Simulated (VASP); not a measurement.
## Ir: single point with r2SCAN

Ir:

```
Ir
1.0
     0.00000    1.92696    1.92696
     1.92696    0.00000    1.92696
     1.92696    1.92696    0.00000
Ir
1
Direct
  0.00000 0.00000 0.00000
```

```json
{"Program": "VASP 6.6.1", "Task": "single point", "Functional": "r2SCAN", "Potentials or basis": "VASP PAW PBE potentials, release 64 (Ir_sv_GW)", "Cutoff": "620 eV", "k mesh": "8 × 8 × 8", "Occupations": "gaussian, width 0.1 eV", "Spin": "no spin polarisation", "Dipole correction": "no", "Further INCAR settings": "ALGO = Normal; EDIFF = 1e-06; NBANDS = 14"}
```

```yaml
Pressure: -2.4 GPa
Band_gap_on_the_k_mesh: zero (an odd number of electrons rules out a gap without spin polarisation)
```

Levels at points of the mesh, in eV from the Fermi level:
| k point | band 6 | band 7 | band 8 | band 9 | band 10 | band 11 |
| --- | --- | --- | --- | --- | --- | --- |
| (0.00, 0.00, 0.00) | -3.99 | -3.99 | -3.99 | -1.34 | -1.34 | 14.21 |
| (0.50, 0.00, 0.00) | -4.14 | -4.14 | -0.73 | 0.85 | 0.85 | 7.52 |
| (0.50, 0.50, 0.00) | -7.55 | 0.75 | 1.49 | 1.49 | 1.68 | 10.90 |

Run time: 33 s on 1 thread of AMD EPYC 7R13 Processor (Zen 3), with other jobs on the host, peak memory 0.12 GiB.

Caveat: the PAW data sets were made with another functional, which shifts forces and pressure a little; spin-orbit coupling is left out, which moves the levels of the heavy elements.
